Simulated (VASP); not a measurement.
# HCl (P1) in VASP: notebook

Runs on HCl. Level: PBE. Tasks: single point.

All numbers are computed with VASP 6.6.1; they aren't measurements. Logs are shortened: lines on timing, memory, paths and dates and some standing lists are left out, and cuts for length are marked.

### 1 The cell of the first run

The typed cell holds 8 atoms: a = 6.591 Å, b = 6.587 Å, c = 3.803 Å, α = 90.02°, β = 90.03°, γ = 70.50°.

### 2 Single point, PBE

Contents of INCAR:

```
SYSTEM = HCl
PREC = Accurate
ENCUT = 400
EDIFF = 1E-6
ISMEAR = -1
SIGMA = 0.001
LREAL = .FALSE.
LASPH = .TRUE.
NELM = 120
ALGO = Normal
ISIF = 2
LWAVE = .FALSE.
LCHARG = .TRUE.
GGA = PE
LELF = .TRUE.
LVHAR = .TRUE.
NBANDS = 26
GGA_COMPAT = .FALSE.
```

Contents of KPOINTS:

```
Automatic mesh
0
G
  3 3 5
  0 0 0
```

Contents of POSCAR:

```
HCl
1.0
   -2.6918630000      2.6892000000      5.3821080000
    2.6868600000     -2.6888760000      5.3794440000
    2.6894950000      2.6891720000     -0.0011700000
H Cl
4 4
Direct
    0.9658150000      0.9977080000      0.0560410000
    0.0397540000      0.4601190000      0.4932720000
    0.4607780000      0.0144800000      0.4697820000
    0.2430670000      0.1823140000      0.9597920000
    0.4801850000      0.5283570000      0.0674910000
    0.2371990000      0.6815930000      0.3998700000
    0.7809320000      0.2580880000      0.4841180000
    0.7389600000      0.7816870000      0.8846610000
```

Potentials or basis: VASP PAW PBE potentials, release 64 (H, Cl).

The run is started by

```sh
cat potpaw_PBE.64/H/POTCAR potpaw_PBE.64/Cl/POTCAR > POTCAR
mpirun -np 1 vasp_std > vasp.out
```

OUTCAR:

```text
SYSTEM = HCl
   PREC = Accurate
   ENCUT = 400
   EDIFF = 1E-6
   ISMEAR = -1
   LREAL = .FALSE.
   LASPH = .TRUE.
   NELM = 120
   ISIF = 2
   GGA = PE

 ion  position               nearest neighbor table
   1  0.966  0.998  0.056-
   2  0.040  0.460  0.493-
   3  0.461  0.014  0.470-
   4  0.243  0.182  0.960-
   5  0.480  0.528  0.067-   6 2.03
   6  0.237  0.682  0.400-   5 2.03
   7  0.781  0.258  0.484-
   8  0.739  0.782  0.885-

  LATTYP: Found a triclinic cell.
 ALAT       =     6.5912828474
 B/A-ratio  =     1.1539796081
 C/A-ratio  =     0.5770184931
 COS(alpha) =     0.0001203078
 COS(beta)  =     0.0005715444
 COS(gamma) =     0.5775614747

  Lattice vectors:

 A1 = (  -2.6918630000,   2.6892000000,   5.3821080000)
 A2 = (  -5.3787230000,   5.3780760000,   0.0026640000)
 A3 = (  -2.6894950000,  -2.6891720000,   0.0011700000)

Analysis of symmetry for initial positions (statically):
=====================================================================
 Subroutine PRICEL returns:
 Original cell was already a primitive cell.

 Routine SETGRP: Setting up the symmetry group for a
 triclinic supercell.

 Subroutine GETGRP returns: Found  1 space group operations
 (whereof  1 operations were pure point group operations)
 out of a pool of  2 trial point group operations.

The static configuration has the point symmetry C_1 .

Analysis of symmetry for dynamics (positions and initial velocities):
=====================================================================
 Subroutine PRICEL returns:
 Original cell was already a primitive cell.

 Routine SETGRP: Setting up the symmetry group for a
 triclinic supercell.

 Subroutine GETGRP returns: Found  1 space group operations
 (whereof  1 operations were pure point group operations)
 out of a pool of  2 trial point group operations.

The dynamic configuration has the point symmetry C_1 .

 Subroutine INISYM returns: Found  1 space group operations
 (whereof  1 operations are pure point group operations),
 and found     1 'primitive' translations

----------------------------------------------------------------------------------------

                                     Primitive cell

  volume of cell :     155.6584

  direct lattice vectors                    reciprocal lattice vectors
    -2.691863000  2.689200000  5.382108000    -0.092915674  0.092967243  0.092877405
     2.686860000 -2.688876000  5.379444000     0.093002122 -0.092972844  0.092969435
     2.689495000  2.689172000 -0.001170000     0.185908527  0.185930852  0.000080830

  length of vectors
     6.591282847  6.586933167  3.803292096     0.160942360  0.161048627  0.262930159

  position of ions in fractional coordinates (direct lattice)
     0.965815000  0.997708000  0.056041000
     0.039754000  0.460119000  0.493272000
     0.460778000  0.014480000  0.469782000
     0.243067000  0.182314000  0.959792000
     0.480185000  0.528357000  0.067491000
     0.237199000  0.681593000  0.399870000
     0.780932000  0.258088000  0.484118000
     0.738960000  0.781687000  0.884661000

  ion indices of the primitive-cell ions
   primitive index   ion index
                 1           1
                 2           2
                 3           3
                 4           4
                 5           5
                 6           6
                 7           7
                 8           8

----------------------------------------------------------------------------------------

 KPOINTS: Automatic mesh

Automatic generation of k-mesh.
 Grid dimensions read from file:
 generate k-points for:    3    3    5

 Generating k-lattice:

  Cartesian coordinates                     Fractional coordinates (reciprocal lattice)
    -0.030971891  0.030989081  0.030959135     0.333333333 -0.000000000  0.000000000
     0.031000707 -0.030990948  0.030989812    -0.000000000  0.333333333  0.000000000
     0.037181705  0.037186170  0.000016166    -0.000000000  0.000000000  0.200000000

  Length of vectors
     0.053647453  0.053682876  0.052586032

  Shift w.r.t. Gamma in fractional coordinates (k-lattice)
     0.000000000  0.000000000  0.000000000

 Subroutine IBZKPT returns following result:
 ===========================================

 Found     23 irreducible k-points:

 Following reciprocal coordinates:
            Coordinates               Weight
  0.000000  0.000000  0.000000      1.000000
  0.333333  0.000000  0.000000      2.000000
  0.000000  0.333333 -0.000000      2.000000
  0.333333  0.333333  0.000000      2.000000
 -0.333333  0.333333 -0.000000      2.000000
  0.000000 -0.000000  0.200000      2.000000
[... 15 lines left out ...]
  0.333333 -0.333333  0.400000      2.000000
 -0.333333 -0.333333  0.400000      2.000000
   k-points           NKPTS =     23   k-points in BZ     NKDIM =     23   number of bands    NBANDS=     26
   number of dos      NEDOS =    301   number of ions     NIONS =      8
   total plane-waves  NPLWV =  64512
   dimension x,y,z NGX =    48 NGY =   48 NGZ =   28
   dimension x,y,z NGXF=    96 NGYF=   96 NGZF=   56
   ions per type =               4   4
   NGX,Y,Z   is equivalent  to a cutoff of  12.11, 12.11, 12.24 a.u.
   NGXF,Y,Z  is equivalent  to a cutoff of  24.21, 24.23, 24.48 a.u.
 SYSTEM =  HCl
   PREC   = accura    normal or accurate (medium, high low for compatibility)
   ISTART =      0    job   : 0-new  1-cont  2-samecut
   ICHARG =      2    charge: 1-file 2-atom 10-const
   ISPIN  =      1    spin polarized calculation?
   LNONCOLLINEAR =      F non collinear calculations
   LSORBIT =      F    spin-orbit coupling
   LASPH  =      T    aspherical Exc in radial PAW
   ENCUT  =  400.0 eV  29.40 Ry    5.42 a.u.  10.75 10.74  6.20*2*pi/ulx,y,z
   NELM   =    120;   NELMIN=  2; NELMDL= -5     # of ELM steps
   EDIFF  = 0.1E-05   stopping-criterion for ELM
   LREAL  =      F    real-space projection
   EDIFFG = 0.1E-04   stopping-criterion for IOM
   NSW    =      0    number of steps for IOM
   IBRION =     -1    ionic relax: 0-MD 1-quasi-New 2-CG
   NFREE  =      0    steps in history (QN), initial steepest desc. (CG)
   ISIF   =      2    stress and relaxation
   ISYM   =      2    0-nonsym 1-usesym 2-fastsym
   POTIM  = 0.5000    time-step for ionic-motion
   TEBEG  =    0.0;   TEEND  =   0.0 temperature during run
   PSTRESS=    0.0 pullay stress
   NELECT =      32.0000    total number of electrons
   NUPDOWN=      -1.0000    fix difference up-down
   EMIN   =  10.00;   EMAX   =-10.00  energy-range for DOS
   EFERMI =   0.00;   METHOD = LEGACY
   ISMEAR =    -1;   SIGMA  =   0.00  broadening in eV -4-tet -1-fermi 0-gaus
   EFERMI_NEDOS =   21; number of points for ismear=-14 and -15
   IALGO  =     38    algorithm
   IMIX   =      4    mixing-type and parameters
     AMIX     =   0.40;   BMIX     =  1.00
     AMIX_MAG =   1.60;   BMIX_MAG =  1.00
  volume/ion in A,a.u.               =      19.46       131.30
  Fermi-wavevector in a.u.,A,eV,Ry     =   0.966201  1.825854 12.701632  0.933544
  Thomas-Fermi vector in A             =   2.095982
   LORBIT       =      0    0 simple, 1 ext, 2 COOP (PROOUT), +10 PAW based schemes
   GGA     = PE    functional components
   LHFCALC =     F    Hartree Fock is set to
   AEXX    =    0.0000 exact exchange contribution
   IVDW    =     0    specifies the selected vdW correction
   LEPSILON=     F    determine dielectric tensor
   LRPA    =     F    only Hartree local field effects (RPA)
 non-spin polarized calculation
  energy-cutoff  :      400.00
  volume of cell :      155.66
 maximum number of plane-waves:      2857
 NGX is ok and might be reduce to    48
   NGX = 21   NGY = 21   NGZ = 13

 number of electron      32.0000000 magnetization

 Free energy of the ion-electron system (eV)
  ---------------------------------------------------
  ext. energy  EPLUGINS =         0.00000000
  ---------------------------------------------------
  free energy    TOTEN  =       -10.98364572 eV

  energy without entropy =      -10.98364572  energy(sigma->0) =      -10.98364572

 E-fermi :  -0.7372     XC(G=0):  -7.6510

 val. band max:       -0.7886002668   @ k =   0.0000   0.3333   0.4000
 cond. band min:      -0.4891512564   @ k =   0.3333  -0.3333   0.4000
 fundamental gap:      0.2994490105
 Fermi energy:        -0.7372404587

 k-point     1 :       0.0000    0.0000    0.0000
  band No.  band energies     occupation
      1     -18.8843      2.00000
      2     -15.0401      2.00000
      3     -14.2176      2.00000
      4     -14.1908      2.00000
      5      -7.1936      2.00000
      6      -5.8587      2.00000
[... 18 lines left out ...]
     25       8.7738      0.00000
     26       9.4189      0.00000

 k-point     2 :       0.3333    0.0000    0.0000
  band No.  band energies     occupation
      1     -18.8800      2.00000
      2     -15.1210      2.00000
      3     -14.2297      2.00000
      4     -14.0825      2.00000
      5      -7.2834      2.00000
      6      -5.8899      2.00000
[... 18 lines left out ...]
     25       8.6042      0.00000
     26       8.9315      0.00000

 k-point     3 :       0.0000    0.3333   -0.0000
  band No.  band energies     occupation
      1     -18.8827      2.00000
      2     -15.0496      2.00000
      3     -14.3108      2.00000
      4     -14.0872      2.00000
      5      -7.2278      2.00000
      6      -5.9278      2.00000
[... 18 lines left out ...]
     25       8.9922      0.00000
     26       9.1210      0.00000

 k-point     4 :       0.3333    0.3333    0.0000
  band No.  band energies     occupation
      1     -18.8807      2.00000
      2     -15.0588      2.00000
      3     -14.3756      2.00000
      4     -14.0113      2.00000
      5      -7.2336      2.00000
      6      -5.9607      2.00000
[... 18 lines left out ...]
     25       8.8313      0.00000
     26       9.3158      0.00000

 k-point     5 :      -0.3333    0.3333   -0.0000
  band No.  band energies     occupation
      1     -18.8795      2.00000
      2     -15.0957      2.00000
      3     -14.3307      2.00000
      4     -14.0126      2.00000
      5      -7.2775      2.00000
      6      -5.9542      2.00000
[... 18 lines left out ...]
     25       8.8134      0.00000
     26       9.3048      0.00000

 k-point     6 :       0.0000   -0.0000    0.2000
  band No.  band energies     occupation
      1     -18.7876      2.00000
      2     -15.0274      2.00000
      3     -14.3122      2.00000
      4     -14.1283      2.00000
      5      -7.3226      2.00000
      6      -5.7329      2.00000
[... 398 lines left out ...]
 k-point    20 :      -0.3333    0.3333    0.4000
  band No.  band energies     occupation
      1     -18.6131      2.00000
      2     -15.0852      2.00000
      3     -14.3643      2.00000
      4     -14.0728      2.00000
      5      -7.4250      2.00000
      6      -6.1666      2.00000
[... 18 lines left out ...]
     25       8.0125      0.00000
     26       8.9089      0.00000

 k-point    21 :       0.0000   -0.3333    0.4000
  band No.  band energies     occupation
      1     -18.6144      2.00000
      2     -15.0669      2.00000
      3     -14.3982      2.00000
      4     -14.0556      2.00000
      5      -7.4226      2.00000
      6      -6.1311      2.00000
[... 18 lines left out ...]
     25       8.6429      0.00000
     26       8.9923      0.00000

 k-point    22 :       0.3333   -0.3333    0.4000
  band No.  band energies     occupation
      1     -18.6137      2.00000
      2     -15.0678      2.00000
      3     -14.3864      2.00000
      4     -14.0710      2.00000
      5      -7.4106      2.00000
      6      -6.1878      2.00000
[... 18 lines left out ...]
     25       8.2072      0.00000
     26       8.8052      0.00000

 k-point    23 :      -0.3333   -0.3333    0.4000
  band No.  band energies     occupation
      1     -18.6137      2.00000
      2     -15.0707      2.00000
      3     -14.3982      2.00000
      4     -14.0518      2.00000
      5      -7.4377      2.00000
      6      -6.2090      2.00000
[... 18 lines left out ...]
     25       8.6329      0.00000
     26       8.8126      0.00000

------------------------ aborting loop because EDIFF is reached ----------------------------------------

  FORCE on cell =-STRESS in cart. coord.  units (eV):
  Direction    XX          YY          ZZ          XY          YZ          ZX
  --------------------------------------------------------------------------------------
  -------------------------------------------------------------------------------------
  Total       -5.9376441      0.1768725     -5.5634040     -0.1131341     -0.3180887     -0.4735017
  in kB      -61.1156189      1.8205326    -57.2636001     -1.1644784     -3.2740574     -4.8737085
  external PRESSURE =     -38.8528955 kB  Pullay stress =       0.0000000 kB

 VOLUME and BASIS-vectors are now :
 -----------------------------------------------------------------------------
  energy-cutoff  :      400.00
  volume of cell :      155.66
      direct lattice vectors                 reciprocal lattice vectors
    -2.691863000  2.689200000  5.382108000    -0.092915674  0.092967243  0.092877405
     2.686860000 -2.688876000  5.379444000     0.093002122 -0.092972844  0.092969435
     2.689495000  2.689172000 -0.001170000     0.185908527  0.185930852  0.000080830

 POSITION                                       TOTAL-FORCE (eV/Angst)
 -----------------------------------------------------------------------------------
      0.23158      0.06526     10.56517         0.729276     -0.514757     -0.681277
      2.45592      0.19620      2.68857         0.189200     -0.041090     -0.343458
      0.06203      2.46351      2.55730         0.337448      0.179637      0.073061
      2.41690      2.74448      2.28784        -0.294681      0.324958      0.013805
      0.30855      0.05212      5.42660         0.700057     -0.559325     -0.588290
      2.26829     -0.11952      4.94275        -0.264110     -0.790136     -0.924407
     -0.10668      2.70799      5.59086        -1.176367      1.825067      0.961663
      2.49040      2.26436      8.18117        -0.220823     -0.424354      1.488904
 -----------------------------------------------------------------------------------
    total drift:                               -0.000058      0.000226      0.000307

  FREE ENERGIE OF THE ION-ELECTRON SYSTEM (eV)
  ---------------------------------------------------
  free  energy   TOTEN  =       -10.9836457219 eV

  energy  without entropy=      -10.9836457219  energy(sigma->0) =      -10.98364572
```

Wall time 90 s (1 thread of Intel Xeon (Emerald Rapids), shared host); peak memory 0.24 GiB.

What came out:

| Quantity | Value |
| --- | --- |
| Free energy | -10.9836 eV |
| Pressure | -3.9 GPa |
| Largest force | 2.375 eV/Å |
| Band gap on the k mesh | 0.30 eV |

Forces on the atoms (eV/Å):
```
H    0.729 -0.515 -0.681
H    0.189 -0.041 -0.343
H    0.337  0.180  0.073
H   -0.295  0.325  0.014
Cl   0.700 -0.559 -0.588
Cl  -0.264 -0.790 -0.924
Cl  -1.176  1.825  0.962
Cl  -0.221 -0.424  1.489
```

Caveat: the stress differs along the axes, from -6 to 0 GPa; semilocal functionals underestimate gaps, and a narrow one can read as zero; forces of over 1 eV/Å act on the atoms, so gaps and moduli don't describe the material at rest.

(Continued in part 2 of 2.)
